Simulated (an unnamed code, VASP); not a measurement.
Mg2BeS3: VASP beside the unnamed code

Contents of POSCAR:

```
Mg2BeS3
1.0
    5.7984597599     -3.3455105439      0.0000000000
    5.7984597599      3.3455105439      0.0000000000
    0.0000000000      0.0000000000      6.1337006430
Mg Be S
4 2 6
Direct
    0.4888516806      0.8340839998      0.9983579375
    0.5111483194      0.1659160002      0.4983579375
    0.1659160002      0.5111483194      0.9983579375
    0.8340839998      0.4888516806      0.4983579375
    0.1559791056      0.8440208944      0.4954658061
    0.8440208944      0.1559791056      0.9954658061
    0.1661090979      0.5340104355      0.5968206720
    0.4659895645      0.8338909021      0.5968206720
    0.8690968861      0.1309031139      0.6461769750
    0.8338909021      0.4659895645      0.0968206720
    0.5340104355      0.1661090979      0.0968206720
    0.1309031139      0.8690968861      0.1461769750
```

File INCAR.step1:

```
SYSTEM = Mg2BeS3
PREC = Accurate ; ENCUT = 660
ISMEAR = 0 ; SIGMA = 0.02
LREAL = .False. ; LASPH = .True.
NELM = 120 ; NBANDS = 36
GGA = PE ; ALGO = Normal
EDIFF = 1E-5 ; LWAVE = .True.
LCHARG = .False. ; GGA_COMPAT = .False.
```

Contents of INCAR.step2:

```
SYSTEM = Mg2BeS3
PREC = Accurate ; ENCUT = 660
EDIFF = 1E-6 ; ISMEAR = 0
SIGMA = 0.02 ; LREAL = .False.
LASPH = .True. ; NELM = 120
ALGO = Normal ; ISIF = 2
LWAVE = .False. ; LCHARG = .False.
METAGGA = R2SCAN ; LMIXTAU = .True.
NBANDS = 36 ; ISTART = 1
GGA_COMPAT = .False.
```

KPOINTS

```
Automatic mesh
0
Gamma
  4 4 4
  0 0 0
```

Input for the unnamed code:

```yaml
crystal:
  lattice:
    - [5.7984597599, -3.3455105439, 0.0]
    - [5.7984597599, 3.3455105439, 0.0]
    - [0.0, 0.0, 6.133700643]
  atoms:
    - { symbol: Mg, position: [0.4888516806, 0.8340839998, 0.9983579375] }
    - { symbol: Mg, position: [0.5111483194, 0.1659160002, 0.4983579375] }
    - { symbol: Mg, position: [0.1659160002, 0.5111483194, 0.9983579375] }
    - { symbol: Mg, position: [0.8340839998, 0.4888516806, 0.4983579375] }
    - { symbol: Be, position: [0.1559791056, 0.8440208944, 0.4954658061] }
    - { symbol: Be, position: [0.8440208944, 0.1559791056, 0.9954658061] }
    - { symbol: S, position: [0.1661090979, 0.5340104355, 0.596820672] }
    - { symbol: S, position: [0.4659895645, 0.8338909021, 0.596820672] }
    - { symbol: S, position: [0.8690968861, 0.1309031139, 0.646176975] }
    - { symbol: S, position: [0.8338909021, 0.4659895645, 0.096820672] }
    - { symbol: S, position: [0.5340104355, 0.1661090979, 0.096820672] }
    - { symbol: S, position: [0.1309031139, 0.8690968861, 0.146176975] }
basis:
  ecutwfc: 500
kpoints:
  mp_grid: { grid: [4, 4, 4] }
hamiltonian:
  xc: r2scan
scf:
  occupations: { method: gaussian, width: 0.02 }
output:
  forces: true
  stress: true
  eigenvalues: true
```

Alike in both runs: task single point; functional r2SCAN; k mesh 4 × 4 × 4; occupations gaussian, width 0.02 eV; no spin polarisation.

```csv
,VASP,unnamed code
version,VASP 6.6.1,unnamed code
potentials or method,"VASP PAW PBE potentials, release 64 (Mg, Be, S)","scalar-relativistic, plane waves, PAW"
plane-wave cutoff (eV),660,500
valence electrons in the cell,48,80
```

The unnamed code gave:

| Property | Result |
| --- | --- |
| gap on the k mesh at the Fermi level (eV) | 4.43 |
| least direct gap on the mesh (eV) | 4.43 |
| pressure (GPa) | -0.9 |
| traceless stress, the component that is largest in VASP (GPa) | 0.06 |
| rms of the force components (eV/Å) | 0.040 |

Task: Which values does VASP return?

Result: gap on the k mesh at the Fermi level (eV): 4.42; least direct gap on the mesh (eV): 4.42; pressure (GPa): -1.1; traceless stress, the component that is largest in VASP (GPa): 0.09; rms of the force components (eV/Å): 0.056.

VASP's potentials were made for PBE, not for r2SCAN. Atom by atom the forces differ by 0.016 eV/Å (rms over components). VASP's potentials hold 48 valence electrons a cell and the unnamed code's 80, so a difference there can come from the potentials and not from the codes.

How long it took:

|  | VASP | unnamed code |
| --- | --- | --- |
| wall time | not given | 44 s |
| run on | 1 core | 1 thread |
| processor | virtual AMD Turin | Intel Xeon Platinum 8259CL (Skylake/Cascade Lake) |
| launch command | `mpirun -np 1 vasp_std > vasp.out` | `dft run input.yaml --threads 1 --pin off --max-ram 2560MiB --backend cpu --events-out ev --progress --plain --runs-dir out` |

Each time is that of a single run on a host shared with other jobs, which can slow it. A run may also have computed things that aren't shown. The unnamed code was a development build. These times show the scale of the cost.
